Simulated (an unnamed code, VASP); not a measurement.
## RbSnF3: VASP beside the unnamed code

Contents of INCAR:

```
SYSTEM = RbSnF3
ALGO     = Normal         ! electronic algorithm
EDIFF    = 1E-6           ! SCF threshold, eV
ENCUT    = 600            ! plane-wave cutoff, eV
GGA      = CA             ! functional
GGA_COMPAT= .FALSE.      
ISIF     = 2              ! what is computed and relaxed
ISMEAR   = 0              ! smearing method
LASPH    = .TRUE.         ! aspherical terms in the spheres
LCHARG   = .FALSE.        ! write CHGCAR
LREAL    = .FALSE.        ! projectors in reciprocal space
LWAVE    = .FALSE.        ! write WAVECAR
NBANDS   = 55             ! bands
NELM     = 120            ! most SCF steps
PREC     = Accurate       ! precision mode
SIGMA    = 0.05           ! smearing width, eV
```

File KPOINTS:

```
k-points
0
G
  6 6 6
  0 0 0
```

The input POSCAR:

```
RbSnF3
1.0
    3.3803501484      1.9516460681      5.2258190393
   -3.3803501484      1.9516460681      5.2258190393
    0.0000000000     -3.9032921362      5.2258190393
Rb Sn F
2 2 6
Direct
    0.1244954300      0.1244954300      0.1244954300
    0.8755045700      0.8755045700      0.8755045700
    0.3625207700      0.3625207700      0.3625207700
    0.6374792300      0.6374792300      0.6374792300
    0.0530500900      0.2504786600      0.5271348700
    0.2504786600      0.5271348700      0.0530500900
    0.5271348700      0.0530500900      0.2504786600
    0.9469499100      0.7495213400      0.4728651300
    0.4728651300      0.9469499100      0.7495213400
    0.7495213400      0.4728651300      0.9469499100
```

Input for the unnamed code:

```yaml
crystal:
  lattice:
    - [3.3803501484, 1.9516460681, 5.2258190393]
    - [-3.3803501484, 1.9516460681, 5.2258190393]
    - [0.0, -3.9032921362, 5.2258190393]
  atoms:
    - { symbol: Rb, position: [0.12449543, 0.12449543, 0.12449543] }
    - { symbol: Rb, position: [0.87550457, 0.87550457, 0.87550457] }
    - { symbol: Sn, position: [0.36252077, 0.36252077, 0.36252077] }
    - { symbol: Sn, position: [0.63747923, 0.63747923, 0.63747923] }
    - { symbol: F, position: [0.05305009, 0.25047866, 0.52713487] }
    - { symbol: F, position: [0.25047866, 0.52713487, 0.05305009] }
    - { symbol: F, position: [0.52713487, 0.05305009, 0.25047866] }
    - { symbol: F, position: [0.94694991, 0.74952134, 0.47286513] }
    - { symbol: F, position: [0.47286513, 0.94694991, 0.74952134] }
    - { symbol: F, position: [0.74952134, 0.47286513, 0.94694991] }
basis:
  ecutwfc: 420
  fft_grid_basis: typed
kpoints:
  mp_grid: { grid: [6, 6, 6] }
hamiltonian:
  xc: lda
  pseudopotentials: { kind: paw }
scf:
  occupations: { method: gaussian, width: 0.05 }
output:
  forces: true
  stress: true
  eigenvalues: true
  bader: true
  write_density: true
  volumetric_format: npy
  elf: true
```

Alike in both runs: task single point; functional LDA; k mesh 6 × 6 × 6; occupations gaussian, width 0.05 eV; no spin polarisation.

|  | VASP | unnamed code |
| --- | --- | --- |
| version | VASP 6.6.1 | unnamed code |
| potentials or method | VASP PAW LDA potentials, release 64 (Rb_sv, Sn_d, F) | scalar-relativistic, plane waves, PAW |
| plane-wave cutoff (eV) | 600 | 420 |
| valence electrons in the cell | 88 | 88 |

```tsv
	VASP	unnamed code	unnamed code less VASP
gap on the k mesh at the Fermi level (eV)	3.60	3.64	+0.037
pressure (GPa)	-2.4	-2.5	-0.08
traceless stress, the component that is largest in VASP (GPa)	0.12	0.04	-0.088
rms of the force components (eV/Å)	0.074	0.117	+0.0432
```

LDA's correlation is that of Perdew and Zunger in VASP and of Perdew and Wang (1992) in the unnamed code. Atom by atom the forces differ by 0.052 eV/Å (rms over components).

Run times:

|  | VASP | unnamed code |
| --- | --- | --- |
| wall time | not given | 77 s |
| run on | 1 core | 2 threads |
| processor | Intel Xeon 8259CL | Arm Neoverse N1 |
| launch command | `mpirun -np 1 vasp_std > vasp.out` | `dft run input.yaml --threads 2 --pin off --max-ram 4096MiB --backend cpu --events-out ev --progress --plain --runs-dir out` |

Each run was timed once on a shared host, so it is rough. A time includes anything else that the run computed. The unnamed code was a development build. These times show the scale of the cost.
